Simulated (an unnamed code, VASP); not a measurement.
# C: VASP beside the unnamed code

File INCAR:

```
SYSTEM = C
  PREC = Accurate
  ENCUT = 520
  EDIFF = 1E-7
  ISMEAR = 0
  SIGMA = 0.05
  LREAL = .False.
  LASPH = .True.
  NELM = 100
  ALGO = Normal
  ISIF = 2
  LWAVE = .False.
  LCHARG = .False.
  GGA = CA
  NBANDS = 36
```

The input KPOINTS:

```
Automatic mesh
0
Gamma
  12 12 2
  0 0 0
```

File POSCAR:

```
C
1.0
    2.4340000000      0.0000000000      0.0000000000
   -1.2170000000      2.1079058328      0.0000000000
    0.0000000000      0.0000000000     12.7015000000
C
12
Direct
    0.0000000000      0.0000000000      0.1868599868
    0.0000000000      0.0000000000      0.6868599868
    0.0000000000      0.0000000000      0.3131400132
    0.0000000000      0.0000000000      0.8131400132
    0.3333333333      0.6666666667      0.5207718743
    0.6666666667      0.3333333333      0.0207718743
    0.3333333333      0.6666666667      0.9792281257
    0.6666666667      0.3333333333      0.4792281257
    0.3333333333      0.6666666667      0.6450609412
    0.6666666667      0.3333333333      0.1450609412
    0.3333333333      0.6666666667      0.8549390588
    0.6666666667      0.3333333333      0.3549390588
```

Input for the unnamed code:

```yaml
crystal:
  lattice:
    - [2.434, 0.0, 0.0]
    - [-1.217, 2.1079058328, 0.0]
    - [0.0, 0.0, 12.7015]
  atoms:
    - { symbol: C, position: [0.0, 0.0, 0.1868599868] }
    - { symbol: C, position: [0.0, 0.0, 0.6868599868] }
    - { symbol: C, position: [0.0, 0.0, 0.3131400132] }
    - { symbol: C, position: [0.0, 0.0, 0.8131400132] }
    - { symbol: C, position: [0.3333333333, 0.6666666667, 0.5207718743] }
    - { symbol: C, position: [0.6666666667, 0.3333333333, 0.0207718743] }
    - { symbol: C, position: [0.3333333333, 0.6666666667, 0.9792281257] }
    - { symbol: C, position: [0.6666666667, 0.3333333333, 0.4792281257] }
    - { symbol: C, position: [0.3333333333, 0.6666666667, 0.6450609412] }
    - { symbol: C, position: [0.6666666667, 0.3333333333, 0.1450609412] }
    - { symbol: C, position: [0.3333333333, 0.6666666667, 0.8549390588] }
    - { symbol: C, position: [0.6666666667, 0.3333333333, 0.3549390588] }
basis:
  ecutwfc: 520.0
kpoints:
  mp_grid: { grid: [12, 12, 2] }
hamiltonian:
  xc: lda
  pseudopotentials: { kind: paw, paw: { folder: soft_1 } }
scf:
  occupations: { method: gaussian, width: 0.05 }
output:
  forces: true
  stress: true
  eigenvalues: true
```

Alike in both runs: task single point; functional LDA; k mesh 12 × 12 × 2; occupations gaussian, width 0.05 eV; no spin polarisation.

|  | VASP | unnamed code |
| --- | --- | --- |
| version | VASP 6.6.1 | unnamed code |
| potentials or method | VASP PAW LDA potentials, release 64 (C), cutoff 520 eV | scalar-relativistic, plane waves, PAW |
| valence electrons in the cell | 48 | 48 |

```csv
,VASP,unnamed code,unnamed code less VASP
gap on the k mesh at the Fermi level (eV),4.11,4.11,0.000
least direct gap on the mesh (eV),4.11,4.11,0.000
pressure (GPa),10.5,8.8,-1.78
"traceless stress, the component that is largest in VASP (GPa)",-47.06,-46.82,+0.240
rms of the force components (eV/Å),0.072,0.060,-0.0123
```

LDA's correlation is that of Perdew and Zunger in VASP and of Perdew and Wang (1992) in the unnamed code. Atom by atom the forces differ by 0.013 eV/Å (rms over components).

How long it took:

|  | VASP | unnamed code |
| --- | --- | --- |
| wall time | not given | 5.8 s |
| run on | 1 core | 2 threads |
| processor | Intel Xeon Platinum 8488C (Sapphire Rapids) | Arm Neoverse N1 |
| launch command | `mpirun -np 1 vasp_std > vasp.out` | `dft run input.yaml --threads 2 --pin off --max-ram 4096MiB --backend cpu --events-out ev --progress --plain --runs-dir out` |

Each run was timed once on a host shared with other jobs, which can slow it. A time includes anything else that the run computed. The unnamed code was a development build.
